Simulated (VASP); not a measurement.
Li2Pd, 3 atoms in the cell. It takes space group P6/mmm (No. 191, hexagonal). Conventional cell: a = 4.190 Å, b = 4.190 Å, c = 2.640 Å, α = 90.00°, β = 90.00°, γ = 120.00°. Li (site symmetry -6m2) has 5 Li at 2.42 to 2.64 Å and 6 Pd at 2.76 Å within 3.2 Å. Pd (site symmetry 6/mmm) has 2 Pd at 2.64 Å and 12 Li at 2.76 Å within 3.5 Å. 

```yaml
Program: VASP 6.6.1
Task: single point
Functional: r2SCAN
Potentials_or_basis: VASP PAW PBE potentials, release 64 (Li_sv, Pd)
Cutoff: 830 eV
k_mesh: 7 × 7 × 9
Occupations: fermi-dirac, width 0.15 eV
Spin: no spin polarisation
Dipole_correction: no
Further_INCAR_settings: ALGO = Normal; EDIFF = 1e-06; NBANDS = 15
```

Potentials or basis: VASP PAW PBE potentials, release 64 (Li_sv, Pd).

Launch:

```bash
$ cat potpaw_PBE.64/Li_sv/POTCAR potpaw_PBE.64/Pd/POTCAR > POTCAR
$ cp INCAR.step1 INCAR
$ mpirun -np 1 vasp_std > vasp.out
$ cp INCAR.step2 INCAR
$ mpirun -np 1 vasp_std > vasp.out
```

Hardware: 1 thread of Oxide Virtual Turin-like Processor (shared host).

Estimate the wall time of this run.

Run time: 3.2 min on 1 thread of Oxide Virtual Turin-like Processor (shared host), peak memory 0.2 GiB. Counts: k points 40.
